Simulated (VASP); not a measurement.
Set up this calculation in VASP 6.6.1, as the native input.

```
Task                   : single point
Functional             : PBE
Potentials or basis    : VASP PAW PBE potentials, release 64 (Si)
Cutoff                 : 520 eV
k mesh                 : 15 × 15 × 15
Occupations            : methfessel-paxton, width 0.05 eV
Spin                   : no spin polarisation
Dipole correction      : no
Further INCAR settings : ALGO = Normal; EDIFF = 1e-06; NBANDS = 11
```

The structure of Si lies in POSCAR:

```
Si
1.0
    0.0000000000      2.6520208379      2.6520208379
    2.6520208379      0.0000000000      2.6520208379
    2.6520208379      2.6520208379      0.0000000000
Si
2
Direct
    0.0000000000      0.0000000000      0.0000000000
    0.2500000000      0.2500000000      0.2500000000
```

One way to write it, as run:

INCAR

```
PREC = Accurate
ENCUT = 520
EDIFF = 1E-6
ISMEAR = 1
SIGMA = 0.05
LREAL = False
LASPH = True
NELM = 100
ALGO = Normal
ISIF = 2
LWAVE = False
LCHARG = True
GGA = PE
LELF = True
LVHAR = True
NBANDS = 11
```

KPOINTS

```
Automatic mesh
0
Gamma
  15 15 15
```

Potentials or basis: VASP PAW PBE potentials, release 64 (Si).

Launch:

```console
$ cat potpaw_PBE.64/Si/POTCAR > POTCAR
$ mpirun -np 1 vasp_std > vasp.out
```

Results of the run:

```yaml
Pressure: 9.9 GPa
Band_gap_on_the_k_mesh: 0.45 eV (least direct gap 2.59 eV)
```

Caveat: the cell stands under pressure; an odd mesh through Γ misses points on the zone boundary, where band edges can lie.

It took 29 s on 1 thread of AMD EPYC 7R13 Processor (Zen 3), with other jobs on the host, peak memory 0.14 GiB.
